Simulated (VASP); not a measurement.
Si2Mo: single point with PBEsol

Crystal: Si2Mo.

```xyz
3
Lattice="-1.6000 1.6000 3.8912 1.6000 -1.6000 3.8912 1.6000 1.6000 -3.8912" Properties=species:S:1:pos:R:3 pbc="T T T"
Si    0.0000    0.0000    2.5915
Si    0.0000    0.0000    5.1909
Mo    0.0000    0.0000    0.0000
```

This cell differs from its parent crystal: zz strain of -1 %.

| Property | Result |
| --- | --- |
| Program | VASP 6.6.1 |
| Task | single point |
| Functional | PBEsol |
| Potentials or basis | VASP PAW PBE potentials, release 64 (Si, Mo_sv) |
| Cutoff | 520 eV |
| k mesh | 12 × 12 × 16 |
| Occupations | fermi-dirac, width 0.03 eV |
| Spin | no spin polarisation |

```
Pressure               : 0.0 GPa
Largest force          : 0.310 eV/Å
Band gap on the k mesh : zero (bands 11 and 12 overlap by 1.03 eV)
```

Forces on the atoms (eV/Å):
```
Si   0.001  0.001  0.310
Si  -0.001 -0.001 -0.310
Mo   0.000  0.000  0.000
```

Stress tensor (GPa, compression positive):
```
-1.00  0.01 -0.01
 0.01 -1.00 -0.01
-0.01 -0.01  2.08
```

Levels at points of the mesh, in eV from the Fermi level:
```
           k point  band 8  band 9  band 10  band 11  band 12  band 13  band 14  band 15
(0.00, 0.00, 0.00)   -3.09   -2.73    -2.73     0.37     3.04     3.10     3.60     3.60
(0.50, 0.00, 0.00)   -4.48   -2.65    -2.59    -0.56     2.25     2.99     4.17     4.38
(0.00, 0.50, 0.00)   -4.48   -2.65    -2.59    -0.56     2.25     2.99     4.17     4.38
(0.50, 0.50, 0.00)   -5.25   -4.55    -3.05    -1.15     2.30     2.76     3.16     3.39
(0.00, 0.00, 0.50)   -5.25   -4.55    -3.05    -1.15     2.30     2.76     3.16     3.39
(0.50, 0.00, 0.50)   -4.48   -2.65    -2.59    -0.56     2.25     2.99     4.17     4.38
(0.00, 0.50, 0.50)   -4.48   -2.65    -2.59    -0.56     2.25     2.99     4.17     4.38
(0.50, 0.50, 0.50)   -2.34   -0.59    -0.59    -0.58    -0.58     0.52     4.84     5.32
```

It took 31 min on 1 thread of AMD EPYC (Zen 3), on a shared host, peak memory 0.81 GiB.

Caveat: the cell differs from its parent crystal (zz strain of -1 %); the PAW data sets were made with another functional, which shifts forces and pressure a little.
